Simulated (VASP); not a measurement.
Mg, 2 atoms in the cell. The typed cell holds 2 atoms: a = 3.209 Å, b = 3.223 Å, c = 5.210 Å, α = 90.21°, β = 90.57°, γ = 120.43°.  This cell differs from its parent crystal: equal xy, yz and zx shear strains of -1 %.

| Quantity | Value |
| --- | --- |
| Program | VASP 6.6.1 |
| Task | single point |
| Functional | LDA |
| Potentials or basis | VASP PAW LDA potentials, release 64 (Mg) |
| Cutoff | 520 eV |
| k mesh | 12 × 12 × 7 |
| Occupations | fermi-dirac, width 0.05 eV |
| Spin | no spin polarisation |
| Dipole correction | no |
| Further INCAR settings | ALGO = Normal; EDIFF = 1e-06; NBANDS = 9 |

Potentials or basis: VASP PAW LDA potentials, release 64 (Mg).

Command:

```bash
$ cat potpaw_LDA.64/Mg/POTCAR > POTCAR
$ mpirun -np 1 vasp_std > vasp.out
```

Hardware: 1 thread of Intel(R) Xeon(R) Platinum 8259CL CPU @ 2.50GHz (Skylake/Cascade Lake) (shared host).

Estimate the wall time of this run.

It took 98 s on 1 thread of Intel(R) Xeon(R) Platinum 8259CL CPU @ 2.50GHz (Skylake/Cascade Lake) (shared host), peak memory 0.3 GiB. Counts: scf iterations 10, k points 506.
